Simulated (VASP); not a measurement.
# Nb2N in VASP: a series of runs, part 2 of 2

VASP 6.6.1. The steps go on from the part before.

### Step 4. Single point, PBE+D3(BJ)

File INCAR:

```
SYSTEM = Nb2N
PREC = Accurate ; ENCUT = 520
EDIFF = 1E-6 ; ISMEAR = 0
SIGMA = 0.1 ; LREAL = .FALSE.
LASPH = .TRUE. ; NELM = 120
ALGO = Normal ; ISIF = 2
LWAVE = .FALSE. ; LCHARG = .FALSE.
LDIPOL = .TRUE. ; IDIPOL = 3
DIPOL = 0.5 0.5 0.500 ; GGA = PE
IVDW = 12 ; NBANDS = 22
GGA_COMPAT = .FALSE. ; NELMDL = -8
```

File KPOINTS:

```
Automatic mesh
0
G
  15 15 1
  0 0 0
```

File POSCAR:

```
Nb2N
1.0
    3.0530000000      0.0000000000      0.0000000000
   -1.5265000000      2.6439755578      0.0000000000
    0.0000000000      0.0000000000     30.0000000000
Nb N
2 1
Direct
    0.3333333333      0.6666666667      0.5387166667
    0.6666666667      0.3333333333      0.4612833333
    0.0000000000      0.0000000000      0.5000000000
```

Command:

```bash
> cat potpaw_PBE.64/Nb_sv/POTCAR potpaw_PBE.64/N/POTCAR > POTCAR
> mpirun -np 1 vasp_std > vasp.out
```

Wall time 7.6 min (1 thread of Intel Xeon 8259CL, shared host); peak memory 0.42 GiB.

Results (log left out):

```
Free energy                : -29.4494 eV
Largest force              : 0.022 eV/Å
Band gap on the k mesh     : zero (an odd number of electrons rules out a gap without spin polarisation)
Dispersion energy per atom : -0.332 eV
```

Forces in eV/Å, atoms in the order of the input:
```
Nb   0.000  0.000  0.022
Nb   0.000  0.000 -0.022
N    0.000  0.000  0.000
```

Levels at points of the mesh, in eV from the Fermi level:
| k point | band 13 | band 14 | band 15 | band 16 | band 17 | band 18 |
| --- | --- | --- | --- | --- | --- | --- |
| (0.00, 0.00, 0.00) | -1.83 | -0.88 | -0.77 | -0.77 | -0.66 | 1.07 |

### Step 5. Single point, PBE+D3(BJ)

File INCAR:

```
PREC = Accurate
ENCUT = 520
EDIFF = 1E-6
ISMEAR = 0
SIGMA = 0.1
LREAL = False
LASPH = True
NELM = 120
ALGO = Normal
ISIF = 2
LWAVE = False
LCHARG = True
LDIPOL = True
IDIPOL = 3
DIPOL = 0.5 0.5 0.500
GGA = PE
IVDW = 12
LELF = True
LVHAR = True
LVACPOTAV = True
NBANDS = 22
GGA_COMPAT = False
NELMDL = -8
```

File KPOINTS:

```
Automatic mesh
0
Gamma
  15 15 1
```

File POSCAR:

```
Nb2N
1.0
    3.0530000000      0.0000000000      0.0000000000
   -1.5265000000      2.6439755578      0.0000000000
    0.0000000000      0.0000000000     30.0000000000
Nb N
2 1
Direct
    0.3333333333      0.6666666667      0.5406833333
    0.6666666667      0.3333333333      0.4593166667
    0.0000000000      0.0000000000      0.5000000000
```

Potentials or basis: VASP PAW PBE potentials, release 64 (Nb_sv, N).

Command:

```bash
> cat potpaw_PBE.64/Nb_sv/POTCAR potpaw_PBE.64/N/POTCAR > POTCAR
> mpirun -np 1 vasp_std > vasp.out
```

OUTCAR:

```text
PREC = Accurate
   ENCUT = 520
   EDIFF = 1E-6
   ISMEAR = 0
   LREAL = False
   LASPH = True
   NELM = 120
   ISIF = 2
   GGA = PE
   IVDW = 12
   NELMDL = -8
 IVDW          = 12

 ion  position               nearest neighbor table
   1  0.333  0.667  0.541-   3 2.14   3 2.14   3 2.14   2 3.01   2 3.01   2 3.01
   2  0.667  0.333  0.459-   3 2.14   3 2.14   3 2.14   1 3.01   1 3.01   1 3.01
   3  0.000  0.000  0.500-   1 2.14   2 2.14   2 2.14   1 2.14   2 2.14   1 2.14

  LATTYP: Found a hexagonal cell.
 ALAT       =     3.0530000000
 C/A-ratio  =     9.8264002620

  Lattice vectors:

 A1 = (   3.0530000000,   0.0000000000,   0.0000000000)
 A2 = (  -1.5265000000,   2.6439755578,   0.0000000000)
 A3 = (   0.0000000000,   0.0000000000,  30.0000000000)

Analysis of symmetry for initial positions (statically):
=====================================================================
 Subroutine PRICEL returns:
 Original cell was already a primitive cell.

 Routine SETGRP: Setting up the symmetry group for a
 hexagonal supercell.

 Subroutine GETGRP returns: Found 12 space group operations
 (whereof 12 operations were pure point group operations)
 out of a pool of 24 trial point group operations.

[... 170 lines left out ...]
 cond. band min:      -1.8370230047   @ k =   0.2000  -0.0000   0.0000
 fundamental gap:      0.0030692121
 Fermi energy:        -1.8390513360

 k-point     1 :       0.0000    0.0000    0.0000
  band No.  band energies     occupation
      1     -57.4104      2.00000
      2     -57.3078      2.00000
      3     -34.0280      2.00000
      4     -33.2918      2.00000
      5     -33.0156      2.00000
      6     -33.0156      2.00000
[... 589 lines left out ...]
     21       2.5216      0.00000
     22       3.1930      0.00000

 [... further k-points ...]

------------------------ aborting loop because EDIFF is reached ----------------------------------------

 Edisp (eV)   -0.98642

 E8    (eV) :    -0.4721

  FORCE on cell =-STRESS in cart. coord.  units (eV):
  Direction    XX          YY          ZZ          XY          YZ          ZX
  --------------------------------------------------------------------------------------
  -------------------------------------------------------------------------------------
  Total       0.10101     0.10101    -1.91288     0.00000     0.00000     0.00000
  in kB       0.66831     0.66831   -12.65587     0.00000     0.00000     0.00000
  external pressure =       -3.77 kB  Pullay stress =        0.00 kB

 VOLUME and BASIS-vectors are now :
 -----------------------------------------------------------------------------
  energy-cutoff  :      520.00
  volume of cell :      242.16
      direct lattice vectors                 reciprocal lattice vectors
     3.053000000  0.000000000  0.000000000     0.327546675  0.189109161  0.000000000
    -1.526500000  2.643975558  0.000000000     0.000000000  0.378218322  0.000000000
     0.000000000  0.000000000 30.000000000     0.000000000  0.000000000  0.033333333

 POSITION                                       TOTAL-FORCE (eV/Angst)
 -----------------------------------------------------------------------------------
     -0.00000      1.76265     16.22050        -0.000000      0.000000     -0.767791
      1.52650      0.88133     13.77950         0.000000     -0.000000      0.767791
      0.00000      0.00000     15.00000        -0.000000      0.000000      0.000000
 -----------------------------------------------------------------------------------
    total drift:                                0.000000      0.000000     -0.000000

  FREE ENERGIE OF THE ION-ELECTRON SYSTEM (eV)
  ---------------------------------------------------
  free  energy   TOTEN  =       -29.4024056284 eV

  energy  without entropy=      -29.3797288282  energy(sigma->0) =      -29.39106723

 vacuum level on the upper side and lower side of the slab         2.912         2.912
```

OSZICAR:

```text
N       E                     dE             d eps       ncg     rms          rms(c)
DAV:   1     0.280510152175E+03    0.28051E+03   -0.15798E+04  1564   0.111E+03
DAV:   2     0.592907262274E+01   -0.27458E+03   -0.25549E+03  1566   0.383E+02
DAV:   3    -0.299622207919E+02   -0.35891E+02   -0.34822E+02  2056   0.112E+02
DAV:   4    -0.327139403448E+02   -0.27517E+01   -0.26320E+01  1850   0.297E+01
[... 17 lines left out ...]
DAV:  22    -0.284159677873E+02   -0.55977E-05   -0.10938E-07  1000   0.252E-03    0.477E-04
DAV:  23    -0.284159769752E+02   -0.91879E-05   -0.62690E-07  1064   0.210E-03    0.271E-04
DAV:  24    -0.284159796385E+02   -0.26633E-05   -0.59403E-08   912   0.163E-03    0.251E-04
DAV:  25    -0.284159831964E+02   -0.35579E-05   -0.14968E-07   930   0.112E-03    0.175E-04
DAV:  26    -0.284159839259E+02   -0.72952E-06   -0.26832E-08   852   0.114E-03
   1 F= -.29402406E+02 E0= -.29391067E+02  d E =-.226768E-01
```

Run time: 7.1 min. Hardware: 1 thread of Intel Xeon 8259CL, shared host; peak memory 0.42 GiB.

Results:

* Free energy: -29.4024 eV
* Largest force: 0.768 eV/Å
* Band gap on the k mesh: zero (an odd number of electrons rules out a gap without spin polarisation)
* Dispersion energy per atom: -0.329 eV

Forces on the atoms (eV/Å):
```
Nb   0.000  0.000 -0.768
Nb   0.000  0.000  0.768
N    0.000  0.000  0.000
```

### Step 6. Single point, PBE+D3(BJ)

File INCAR:

```
ALGO     = Normal         # electronic algorithm
DIPOL    = 0.5 0.5 0.500
EDIFF    = 1E-6           # SCF threshold, eV
ENCUT    = 520            # plane-wave cutoff, eV
GGA      = PE             # functional
GGA_COMPAT= False        
IDIPOL   = 3            
ISIF     = 2              # what is computed and relaxed
ISMEAR   = 0              # smearing method
IVDW     = 12             # dispersion correction
LASPH    = True           # aspherical terms in the spheres
LCHARG   = False          # write CHGCAR
LDIPOL   = True         
LREAL    = False          # projectors in reciprocal space
LWAVE    = False          # write WAVECAR
NBANDS   = 22             # bands
NELM     = 120            # most SCF steps
NELMDL   = -8           
PREC     = Accurate       # precision mode
SIGMA    = 0.1            # smearing width, eV
```

File KPOINTS:

```
k-points
0
Gamma
  15 15 1
```

File POSCAR:

```
Nb2N
1.0
    3.0530000000      0.0000000000      0.0000000000
   -1.5265000000      2.6439755578      0.0000000000
    0.0000000000      0.0000000000     30.0000000000
Nb N
2 1
Direct
    0.3333333333      0.6666666667      0.5357833333
    0.6666666667      0.3333333333      0.4642166667
    0.0000000000      0.0000000000      0.5000000000
```

Potentials or basis: VASP PAW PBE potentials, release 64 (Nb_sv, N).

Command:

```bash
> cat potpaw_PBE.64/Nb_sv/POTCAR potpaw_PBE.64/N/POTCAR > POTCAR
> mpirun -np 1 vasp_std > vasp.out
```

Wall time 7.6 min (1 thread of Intel Xeon 8259CL, shared host); peak memory 0.42 GiB.

The run converged. Its results:

```yaml
Free_energy: -29.2559 eV
Largest_force: 2.391 eV/Å
Band_gap_on_the_k_mesh: zero (an odd number of electrons rules out a gap without spin polarisation)
Dispersion_energy_per_atom: -0.337 eV
```

Forces on the atoms (eV/Å):
```
Nb   0.000  0.000  2.391
Nb   0.000  0.000 -2.391
N    0.000  0.000  0.000
```

Levels at points of the mesh, in eV from the Fermi level:
```tsv
k point	band 12	band 13	band 14	band 15	band 16	band 17	band 18	band 19
(0.00, 0.00, 0.00)	-7.12	-1.53	-1.13	-1.13	-0.69	-0.51	1.17	1.17
```

### Step 7. Overview

```csv
cell,gap on the mesh (eV),largest force (eV/Å)
"as given, atomic positions A",none,3.33
"as given, atomic positions B",none,1.47
"as given, atomic positions C",none,0.02
"as given, atomic positions D",none,0.77
"as given, atomic positions E",none,2.39
```

Alike in all rows: task single point; level PBE+D3(BJ); potentials or basis VASP PAW PBE potentials, release 64 (Nb_sv, N); no spin polarisation; k mesh 15 × 15 × 1; cutoff (eV) 520; smearing gaussian 0.1 eV.

Total energies depend on the potentials used, so only differences within one code and one set of settings carry meaning.
